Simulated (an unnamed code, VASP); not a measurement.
# One calculation of LiH, two programs

File POSCAR:

```
LiH
1.0
    0.0000000000      2.0367500000      2.0367500000
    2.0367500000      0.0000000000      2.0367500000
    2.0367500000      2.0367500000      0.0000000000
Li H
1 1
Direct
    0.0000000000      0.0000000000      0.0000000000
    0.5000000000      0.5000000000      0.5000000000
```

Contents of INCAR.step1:

```
SYSTEM = LiH
  PREC = Accurate
  ENCUT = 650
  EDIFF = 1E-5
  ISMEAR = 0
  SIGMA = 0.01
  LREAL = .FALSE.
  LASPH = .TRUE.
  NELM = 120
  ALGO = Normal
  ISIF = 2
  LWAVE = .TRUE.
  LCHARG = .FALSE.
  GGA = PE
  NBANDS = 9
  GGA_COMPAT = .FALSE.
```

INCAR.step2

```
SYSTEM = LiH
  PREC = Accurate
  ENCUT = 650
  EDIFF = 1E-6
  ISMEAR = 0
  SIGMA = 0.01
  LREAL = .FALSE.
  LASPH = .TRUE.
  NELM = 120
  ALGO = Normal
  ISIF = 2
  LWAVE = .FALSE.
  LCHARG = .FALSE.
  GGA = PE
  LHFCALC = .TRUE.
  HFSCREEN = 0.2079
  PRECFOCK = Normal
  ISTART = 1
  NBANDS = 9
  GGA_COMPAT = .FALSE.
```

Contents of KPOINTS:

```
Automatic mesh
0
G
  8 8 8
  0 0 0
```

Contents of input:

```
crystal:
  lattice:
    - [0.0, 2.03675, 2.03675]
    - [2.03675, 0.0, 2.03675]
    - [2.03675, 2.03675, 0.0]
  atoms:
    - { symbol: Li, position: [0.0, 0.0, 0.0] }
    - { symbol: H, position: [0.5, 0.5, 0.5] }
kpoints:
  mp_grid: { grid: [8, 8, 8] }
  band_path:
    path:
      - [0.0, 0.0, 0.0]
      - [0.5, 0.0, 0.5]
      - [0.625, 0.25, 0.625]
      - [0.375, 0.375, 0.75]
      - [0.5, 0.5, 0.5]
      - [0.5, 0.25, 0.75]
      - [0.0, 0.5, 0.5]
    npoints: 1
hamiltonian:
  xc: hse06
scf:
  occupations: { method: fixed }
  n_extra_bands: 4
output:
  forces: true
  stress: true
  eigenvalues: true
  write_density: true
  write_potential: true
  elf: true
  volumetric_format: npy
```

Alike in both runs: functional HSE06; k mesh 8 × 8 × 8; no spin polarisation.

|  | VASP | unnamed code |
| --- | --- | --- |
| version | VASP 6.6.1 | unnamed code |
| potentials or method | VASP PAW PBE potentials, release 64 (Li_sv, H) | unnamed-code PAW |
| plane-wave cutoff (eV) | 650 | 420 |
| occupations | gaussian, width 0.01 eV | fixed |
| valence electrons in the cell | 4 | 4 |
| task | single point | band structure |

VASP gave:

| Quantity | Value |
| --- | --- |
| gap on the k mesh at the Fermi level (eV) | 4.00 |
| least direct gap on the mesh (eV) | 4.00 |
| pressure (GPa) | -2.4 |

Question: Which values does the unnamed code return?

Answer: gap on the k mesh at the Fermi level (eV): 4.00; least direct gap on the mesh (eV): 4.00; pressure (GPa): -2.2.

Run times:

- unnamed code: 19 s of wall time on 1 NVIDIA H100 GPU, with 2 threads of an AMD EPYC 7R13 (Zen 3).

Each time is that of a single run on a shared host, so it is rough. A run may also have computed things that aren't shown. The unnamed code was a development build.
